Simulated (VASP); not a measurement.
# LaY3O6 (P3m1) in VASP: single point with PBE

Aim: the single point of LaY3O6 with PBE.

Program: VASP 6.6.1. These are calculated values, not measurements. Logs are shortened: lines on timing, memory, paths and dates and some standing lists are left out, and cuts for length are marked.

### 1 The cell of the first run

It takes space group P3m1 (No. 156, trigonal). The conventional cell has a = 3.744 Å, b = 3.744 Å, c = 11.939 Å, α = 90.00°, β = 90.00°, γ = 120.00°. La (site symmetry 3m) has 7 O at 2.31 to 2.64 Å within 3.0 Å. Within 2.9 Å of Y (site symmetry 3m) lie 7 O at 2.22 to 2.64 Å. Within 2.9 Å of Y (site symmetry 3m) lie 7 O at 2.23 to 2.65 Å. Within 3.0 Å of Y (site symmetry 3m) lie 7 O at 2.25 to 2.56 Å. O (site symmetry 3m) has 1 Y at 2.30 Å and 3 La at 2.31 Å and 3 O at 2.80 Å within 3.0 Å. Within 3.0 Å of O (site symmetry 3m) lie 4 Y at 2.25 to 2.26 Å and 6 O at 2.77 to 2.95 Å. Within 3.0 Å of O (site symmetry 3m) lie 3 Y at 2.22 Å and 1 La at 2.58 Å and 6 O at 2.80 to 2.97 Å. Within 3.0 Å of O (site symmetry 3m) lie 4 Y at 2.23 to 2.35 Å and 6 O at 2.77 to 2.99 Å.

### 2 Single point, PBE

POSCAR

```
LaY3O6
1.0
    3.7435004791      0.0000000000      0.0000000000
   -1.8717502395      3.2419665140      0.0000000000
    0.0000000000      0.0000000000     11.9389337611
La Y O
1 3 6
Direct
    0.3333333333      0.6666666667      0.1196600073
    0.6666666667      0.3333333333      0.3798197559
    0.6666666667      0.3333333333      0.8635165497
    0.3333333333      0.6666666667      0.6219171353
    0.6666666667      0.3333333333      0.1871241325
    0.6666666667      0.3333333333      0.6744009774
    0.3333333333      0.6666666667      0.3358680269
    0.3333333333      0.6666666667      0.8188950931
    0.0000000000      0.0000000000      0.9921595543
    0.0000000000      0.0000000000      0.5066387679
```

INCAR.step1

```
SYSTEM = LaY3O6
PREC = Accurate
ENCUT = 520
EDIFF = 1E-6
ISMEAR = 0
SIGMA = 0.02
LREAL = .False.
LASPH = .True.
NELM = 200
ALGO = Normal
ISIF = 2
LWAVE = .False.
LCHARG = .True.
LMAXMIX = 6
GGA = PE
NBANDS = 51
GGA_COMPAT = .False.
NEDOS = 2001
LORBIT = 11
```

KPOINTS.step1

```
regular mesh
0
Gamma
  6 6 2
  0 0 0
```

INCAR.step2

```
SYSTEM = LaY3O6
PREC = Accurate
ENCUT = 520
EDIFF = 1E-6
ISMEAR = -5
SIGMA = 0.02
LREAL = .False.
LASPH = .True.
NELM = 200
ALGO = Normal
ISIF = 2
LWAVE = .False.
LCHARG = .False.
LMAXMIX = 6
GGA = PE
LORBIT = 10
NEDOS = 2001
ICHARG = 11
GGA_COMPAT = .False.
```

KPOINTS.step2

```
regular mesh
0
Gamma
  9 9 3
  0 0 0
```

Potentials or basis: VASP PAW PBE potentials, release 64 (La, Y_sv, O).

The run is started by

```
cat potpaw_PBE.64/La/POTCAR potpaw_PBE.64/Y_sv/POTCAR potpaw_PBE.64/O/POTCAR > POTCAR
cp INCAR.step1 INCAR
cp KPOINTS.step1 KPOINTS
mpirun -np 1 vasp_std > vasp.out
cp INCAR.step2 INCAR
cp KPOINTS.step2 KPOINTS
mpirun -np 1 vasp_std > vasp.out
```

OUTCAR:

```text
SYSTEM = LaY3O6
   PREC = Accurate
   ENCUT = 520
   EDIFF = 1E-6
   ISMEAR = -5
   LREAL = .False.
   LASPH = .True.
   NELM = 200
   ISIF = 2
   GGA = PE
   LORBIT = 10
   ICHARG = 11

 ion  position               nearest neighbor table
   1  0.333  0.667  0.120-   5 2.31   5 2.31   5 2.31   7 2.58   9 2.64   9 2.64   9 2.64   3 3.74
                             3 3.74   3 3.74   2 3.78   2 3.78   2 3.78
   2  0.667  0.333  0.380-   7 2.22   7 2.22   7 2.22   5 2.30  10 2.64  10 2.64  10 2.64   4 3.61
                             4 3.61   4 3.61   1 3.78   1 3.78   1 3.78
   3  0.667  0.333  0.864-   8 2.23   8 2.23   8 2.23   6 2.26   9 2.65   9 2.65   9 2.65   4 3.60
                             4 3.60   4 3.60   1 3.74   1 3.74   1 3.74
   4  0.333  0.667  0.622-   6 2.25   6 2.25   6 2.25   8 2.35  10 2.56  10 2.56  10 2.56   3 3.60
                             3 3.60   3 3.60   2 3.61   2 3.61   2 3.61
   5  0.667  0.333  0.187-   2 2.30   1 2.31   1 2.31   1 2.31
   6  0.667  0.333  0.674-   4 2.25   4 2.25   4 2.25   3 2.26
   7  0.333  0.667  0.336-   2 2.22   2 2.22   2 2.22   1 2.58
   8  0.333  0.667  0.819-   3 2.23   3 2.23   3 2.23   4 2.35
   9  0.000  0.000  0.992-   1 2.64   1 2.64   1 2.64   3 2.65   3 2.65   3 2.65
  10  0.000  0.000  0.507-   4 2.56   4 2.56   4 2.56   2 2.64   2 2.64   2 2.64

  LATTYP: Found a hexagonal cell.
 ALAT       =     3.7435004791
 C/A-ratio  =     3.1892432839

  Lattice vectors:

 A1 = (   3.7435004791,   0.0000000000,   0.0000000000)
 A2 = (  -1.8717502395,   3.2419665140,   0.0000000000)
 A3 = (   0.0000000000,   0.0000000000,  11.9389337611)

Analysis of symmetry for initial positions (statically):
=====================================================================
 Subroutine PRICEL returns:
 Original cell was already a primitive cell.

 Routine SETGRP: Setting up the symmetry group for a
 hexagonal supercell.

 Subroutine GETGRP returns: Found  6 space group operations
 (whereof  6 operations were pure point group operations)
 out of a pool of 24 trial point group operations.

The static configuration has the point symmetry C_3v.

Analysis of symmetry for dynamics (positions and initial velocities):
=====================================================================
 Subroutine PRICEL returns:
 Original cell was already a primitive cell.

 Routine SETGRP: Setting up the symmetry group for a
 hexagonal supercell.

 Subroutine GETGRP returns: Found  6 space group operations
 (whereof  6 operations were pure point group operations)
 out of a pool of 24 trial point group operations.

The dynamic configuration has the point symmetry C_3v.

 Subroutine INISYM returns: Found  6 space group operations
 (whereof  6 operations are pure point group operations),
 and found     1 'primitive' translations

----------------------------------------------------------------------------------------

                                     Primitive cell

  volume of cell :     144.8945

  direct lattice vectors                    reciprocal lattice vectors
     3.743500479  0.000000000  0.000000000     0.267129657  0.154227380  0.000000000
    -1.871750240  3.241966514  0.000000000     0.000000000  0.308454759  0.000000000
     0.000000000  0.000000000 11.938933761     0.000000000  0.000000000  0.083759574

  length of vectors
     3.743500479  3.743500479 11.938933761     0.308454759  0.308454759  0.083759574

  position of ions in fractional coordinates (direct lattice)
     0.333333333  0.666666667  0.119660007
     0.666666667  0.333333333  0.379819756
     0.666666667  0.333333333  0.863516550
     0.333333333  0.666666667  0.621917135
     0.666666667  0.333333333  0.187124133
     0.666666667  0.333333333  0.674400977
     0.333333333  0.666666667  0.335868027
     0.333333333  0.666666667  0.818895093
     0.000000000  0.000000000  0.992159554
     0.000000000  0.000000000  0.506638768

  ion indices of the primitive-cell ions
   primitive index   ion index
[... 27 lines left out ...]
     0.034272751  0.034272751  0.027919858

  Shift w.r.t. Gamma in fractional coordinates (k-lattice)
     0.000000000  0.000000000  0.000000000

 TETIRR: Found    321 inequivalent tetrahedra from     1458

 Subroutine IBZKPT returns following result:
 ===========================================

 Found     31 irreducible k-points:

 Following reciprocal coordinates:
            Coordinates               Weight
  0.000000  0.000000  0.000000      1.000000
  0.111111 -0.000000  0.000000      6.000000
  0.222222 -0.000000  0.000000      6.000000
  0.333333  0.000000  0.000000      6.000000
  0.444444 -0.000000  0.000000      6.000000
  0.111111  0.111111  0.000000      6.000000
[... 16 lines left out ...]
  0.222222  0.111111  0.333333     12.000000
 -0.111111  0.333333  0.333333     12.000000
 [... further k-points ...]
   k-points           NKPTS =     31   k-points in BZ     NKDIM =     31   number of bands    NBANDS=     48
   number of dos      NEDOS =   2001   number of ions     NIONS =     10
   total plane-waves  NPLWV =  70560
   dimension x,y,z NGX =    28 NGY =   28 NGZ =   90
   dimension x,y,z NGXF=    56 NGYF=   56 NGZF=  180
   ions per type =               1   3   6
   NGX,Y,Z   is equivalent  to a cutoff of  12.43, 12.43, 12.53 a.u.
   NGXF,Y,Z  is equivalent  to a cutoff of  24.87, 24.87, 25.06 a.u.
 SYSTEM =  LaY3O6
   PREC   = accura    normal or accurate (medium, high low for compatibility)
   ISTART =      0    job   : 0-new  1-cont  2-samecut
   ICHARG =     11    charge: 1-file 2-atom 10-const
   ISPIN  =      1    spin polarized calculation?
   LNONCOLLINEAR =      F non collinear calculations
   LSORBIT =      F    spin-orbit coupling
   LASPH  =      T    aspherical Exc in radial PAW
   ENCUT  =  520.0 eV  38.22 Ry    6.18 a.u.   6.96  6.96 22.20*2*pi/ulx,y,z
   NELM   =    200;   NELMIN=  2; NELMDL=  0     # of ELM steps
   EDIFF  = 0.1E-05   stopping-criterion for ELM
   LREAL  =      F    real-space projection
   EDIFFG = 0.1E-04   stopping-criterion for IOM
   NSW    =      0    number of steps for IOM
   IBRION =     -1    ionic relax: 0-MD 1-quasi-New 2-CG
   NFREE  =      0    steps in history (QN), initial steepest desc. (CG)
   ISIF   =      2    stress and relaxation
   ISYM   =      2    0-nonsym 1-usesym 2-fastsym
   POTIM  = 0.5000    time-step for ionic-motion
   TEBEG  =    0.0;   TEEND  =   0.0 temperature during run
   PSTRESS=    0.0 pullay stress
   NELECT =      80.0000    total number of electrons
   NUPDOWN=      -1.0000    fix difference up-down
   EMIN   =  10.00;   EMAX   =-10.00  energy-range for DOS
   EFERMI =   0.00;   METHOD = LEGACY
   ISMEAR =    -5;   SIGMA  =   0.02  broadening in eV -4-tet -1-fermi 0-gaus
   EFERMI_NEDOS =   21; number of points for ismear=-14 and -15
   IALGO  =     38    algorithm
   IMIX   =      4    mixing-type and parameters
     AMIX     =   0.40;   BMIX     =  1.00
     AMIX_MAG =   1.60;   BMIX_MAG =  1.00
  volume/ion in A,a.u.               =      14.49        97.78
  Fermi-wavevector in a.u.,A,eV,Ry     =   1.343036  2.537969 24.541433  1.803744
  Thomas-Fermi vector in A             =   2.471142
   LORBIT       =     10    0 simple, 1 ext, 2 COOP (PROOUT), +10 PAW based schemes
   GGA     = PE    functional components
   LHFCALC =     F    Hartree Fock is set to
   AEXX    =    0.0000 exact exchange contribution
   IVDW    =     0    specifies the selected vdW correction
   LEPSILON=     F    determine dielectric tensor
   LRPA    =     F    only Hartree local field effects (RPA)
 non-spin polarized calculation
 Fermi weights with tetrahedron method with Bloechl corrections
  energy-cutoff  :      520.00
  volume of cell :      144.89
 maximum number of plane-waves:      3927

 number of electron      80.0000005 magnetization

 Free energy of the ion-electron system (eV)
  ---------------------------------------------------
  ext. energy  EPLUGINS =         0.00000000
  ---------------------------------------------------
  free energy    TOTEN  =       -88.79820722 eV

  energy without entropy =      -88.79820722  energy(sigma->0) =      -88.79820722

 E-fermi :   3.4934     XC(G=0): -10.6916

 val. band max:        3.4934885472   @ k =   0.0000   0.0000   0.0000
 cond. band min:       7.5025655093   @ k =   0.3333   0.3333   0.0000
 fundamental gap:      4.0090769621
 Fermi energy:         3.4934451802

 k-point     1 :       0.0000    0.0000    0.0000
  band No.  band energies     occupation
      1     -36.6654      2.00000
      2     -36.5816      2.00000
      3     -36.4341      2.00000
      4     -26.3097      2.00000
      5     -17.3511      2.00000
      6     -16.8740      2.00000
[... 1213 lines left out ...]
     47       9.0555      0.00000
     48       9.1669      0.00000

 [... further k-points ...]

------------------------ aborting loop because EDIFF is reached ----------------------------------------

  FORCE on cell =-STRESS in cart. coord.  units (eV):
  Direction    XX          YY          ZZ          XY          YZ          ZX
  --------------------------------------------------------------------------------------
  -------------------------------------------------------------------------------------
  Total       -0.1390176     -0.1390176     -0.1078638     -0.0000000      0.0000000      0.0000000
  in kB       -1.5371934     -1.5371934     -1.1927085     -0.0000000      0.0000000      0.0000000
  external PRESSURE =      -1.4223651 kB  Pullay stress =       0.0000000 kB

 VOLUME and BASIS-vectors are now :
 -----------------------------------------------------------------------------
  energy-cutoff  :      520.00
  volume of cell :      144.89
      direct lattice vectors                 reciprocal lattice vectors
     3.743500479  0.000000000  0.000000000     0.267129657  0.154227380  0.000000000
    -1.871750240  3.241966514  0.000000000     0.000000000  0.308454759  0.000000000
     0.000000000  0.000000000 11.938933761     0.000000000  0.000000000  0.083759574

 POSITION                                       TOTAL-FORCE (eV/Angst)
 -----------------------------------------------------------------------------------
     -0.00000      2.16131      1.42861        -0.000000      0.000000      0.005389
      1.87175      1.08066      4.53464         0.000000     -0.000000      0.013262
      1.87175      1.08066     10.30947         0.000000      0.000000      0.011400
     -0.00000      2.16131      7.42503        -0.000000     -0.000000     -0.001578
      1.87175      1.08066      2.23406        -0.000000     -0.000000     -0.022380
      1.87175      1.08066      8.05163         0.000000     -0.000000     -0.007479
     -0.00000      2.16131      4.00991        -0.000000     -0.000000     -0.015101
     -0.00000      2.16131      9.77673        -0.000000      0.000000     -0.005035
      0.00000      0.00000     11.84533         0.000000     -0.000000      0.018380
      0.00000      0.00000      6.04873         0.000000     -0.000000      0.003142
 -----------------------------------------------------------------------------------
    total drift:                               -0.000940      0.000542     -0.000210

  FREE ENERGIE OF THE ION-ELECTRON SYSTEM (eV)
  ---------------------------------------------------
  free  energy   TOTEN  =       -88.7982072169 eV

  energy  without entropy=      -88.7982072169  energy(sigma->0) =      -88.79820722

 total charge

# of ion       s       p       d       f       tot
--------------------------------------------------
    1        2.023   5.706   0.686   0.269   8.684
    2        2.173   6.434   0.990   0.135   9.733
    3        2.177   6.440   1.006   0.136   9.760
    4        2.169   6.427   0.953   0.132   9.681
    5        1.573   3.501   0.000   0.000   5.074
    6        1.560   3.510   0.000   0.000   5.071
    7        1.561   3.494   0.000   0.000   5.055
    8        1.560   3.509   0.000   0.000   5.069
    9        1.555   3.394   0.000   0.000   4.949
   10        1.549   3.402   0.000   0.000   4.951
--------------------------------------------------
tot         17.901  45.818   3.635   0.673  68.026
```

It took 9.8 min on 1 thread of Oxide Virtual Turin-like, shared host; peak memory 0.34 GiB.

Results:

```yaml
Valence_electrons_inside_the_program's_atomic_spheres: La 8.68; Y 9.73, 9.76, 9.68; O 5.07, 5.05, 4.95 (each value once)
```

Levels at points of the mesh, in eV from the valence-band top:
```tsv
k point	band 36	band 37	band 38	band 39	band 40	band 41	band 42	band 43	band 44	band 45
(0.00, 0.00, 0.00)	-0.70	-0.70	-0.32	-0.32	0.00	4.53	4.60	4.92	4.92	5.25
```

Caveat: spin-orbit coupling is left out, which moves the levels of the heavy elements.
